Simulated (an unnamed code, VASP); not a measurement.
Two plane-wave programs on Tl2Sn2H5

```
CELL_PARAMETERS angstrom
5.51756 0.00000 0.00000
-2.75878 4.77834 0.00000
0.00000 0.00000 5.66704
ATOMIC_POSITIONS crystal
Tl 0.33333 0.66667 0.50000
Tl 0.66667 0.33333 0.50000
Sn 0.00000 0.00000 0.00000
Sn 0.00000 0.00000 0.50000
H 0.50000 0.00000 0.00000
H 0.00000 0.50000 0.00000
H 0.50000 0.50000 0.00000
H 0.33333 0.66667 0.00000
H 0.66667 0.33333 0.00000
```

Alike in both runs: task relaxation of cell and atoms; functional PBE; k mesh 6 × 6 × 4; occupations gaussian, width 0.1 eV; no spin polarisation.

|  | VASP | unnamed code |
| --- | --- | --- |
| version | VASP 6.6.1 | unnamed code |
| potentials or method | VASP PAW PBE potentials, release 64 (Tl_d, Sn_d, H) | scalar-relativistic, plane waves, PAW |
| plane-wave cutoff (eV) | 600 | 420 |
| valence electrons in the cell | 59 | 59 |

```csv
,VASP,unnamed code,unnamed code less VASP
"gap on the k mesh at the Fermi level, each at its own relaxed structure (eV)",none,none,-
relaxed volume (Å³/atom),16.89,16.81,-0.080
relaxed length of the cell vector where the two differ most in proportion (Å),5.986,5.943,-0.0429
```

A gap of «none» marks a metal or a gap that the smearing closes.

Spin-orbit coupling is off throughout.

How long it took:

- unnamed code: 17 s of wall time on 1 thread of an Arm Neoverse V2, started by `dft run input.yaml --threads 1 --pin off --max-ram 2560MiB --backend cpu --events-out ev --progress --plain --runs-dir out`.

Each run was timed once on a host shared with other jobs, which can slow it. The unnamed code's time covers its whole relaxation, of 3 steps. The unnamed code was a development build. These times show the scale of the cost.
